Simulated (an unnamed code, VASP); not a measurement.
Two plane-wave programs on MnSi

File INCAR:

```
SYSTEM = MnSi
  PREC = Accurate
  ENCUT = 600
  EDIFF = 1E-7
  ISMEAR = 0
  SIGMA = 0.1
  LREAL = .False.
  LASPH = .True.
  NELM = 150
  ALGO = Normal
  ISIF = 3
  LWAVE = .False.
  LCHARG = .False.
  ISPIN = 2
  MAGMOM = 1.65 0
  LORBIT = 11
  LMAXMIX = 4
  GGA = PE
  IBRION = 2
  NSW = 90
  EDIFFG = -0.04
```

KPOINTS

```
Automatic mesh
0
Gamma
  6 6 6
  0 0 0
```

File POSCAR:

```
MnSi
1.0
    2.6638003875      0.0000000000      0.0000000000
    0.0000000000      2.6638003875      0.0000000000
    0.0000000000      0.0000000000      3.2309033016
Mn Si
1 1
Direct
    0.5000000000      0.5000000000      0.5000000000
    0.0000000000      0.0000000000      0.0000000000
```

Input for the unnamed code:

```yaml
crystal:
  lattice:
    - [2.6638003875, 0.0, 0.0]
    - [0.0, 2.6638003875, 0.0]
    - [0.0, 0.0, 3.2309033016]
  atoms:
    - { symbol: Mn, position: [0.5, 0.5, 0.5], spin: 1.65 }
    - { symbol: Si, position: [0.0, 0.0, 0.0] }
basis:
  ecutwfc: 420
kpoints:
  mp_grid: { grid: [6, 6, 6] }
hamiltonian:
  xc: pbe
scf:
  occupations: { method: gaussian, width: 0.1 }
  lower_state_search: "off"
output:
  forces: true
  stress: true
  eigenvalues: true
  populations: true
magnetization:
  spin_polarized: true
relax:
  adjacent_minimum: "off"
  f_tol: 0.04
  max_steps: 70
  cell: { stress_tol: 0.4 }
```

Alike in both runs: task relaxation of cell and atoms; functional PBE; k mesh 6 × 6 × 6; occupations gaussian, width 0.1 eV; collinear spin.

|  | VASP | unnamed code |
| --- | --- | --- |
| version | VASP 6.6.1 | unnamed code |
| potentials or method | VASP PAW PBE potentials, release 64 (Mn_pv, Si) | scalar-relativistic, plane waves, PAW |
| plane-wave cutoff (eV) | 600 | 420 |
| valence electrons in the cell | 17 | 19 |

|  | VASP | unnamed code | unnamed code less VASP |
| --- | --- | --- | --- |
| gap on the k mesh at the Fermi level, each at its own relaxed structure (eV) | none | none | - |
| net moment per atom (μB) | 0.71 | 0.73 | +0.013 |
| size of the moment on the site where the two differ most (μB) | 1.47 | 1.46 | -0.013 |
| relaxed volume (Å³/atom) | 11.40 | 11.41 | +0.010 |
| relaxed length of the cell vector where the two differ most in proportion (Å) | 3.229 | 3.240 | +0.0118 |

Site moments also hang on the region over which each program counts them. A gap of «none» marks a metal or a gap that the smearing closes. VASP's potentials hold 17 valence electrons a cell and the unnamed code's 19, so a difference there can come from the potentials and not from the codes.

The k mesh is coarse, so the values compare programs but aren't converged.

Run times:

|  | unnamed code | VASP |
| --- | --- | --- |
| wall time | 4.6 s | not given |
| run on | 1 thread | 1 core |
| processor | Intel Xeon 6975P-C (Granite Rapids) | Intel Xeon 6975P-C (Granite Rapids) |
| launch command | `dft run input.yaml --threads 1 --pin off --max-ram 2560MiB --backend cpu --events-out ev --progress --plain --runs-dir out` | `mpirun -np 1 vasp_std > vasp.out` |

Each run was timed once on a host shared with other jobs, which can slow it. The unnamed code's time covers its whole relaxation, of 4 steps. The unnamed code was a development build. These times show the scale of the cost.
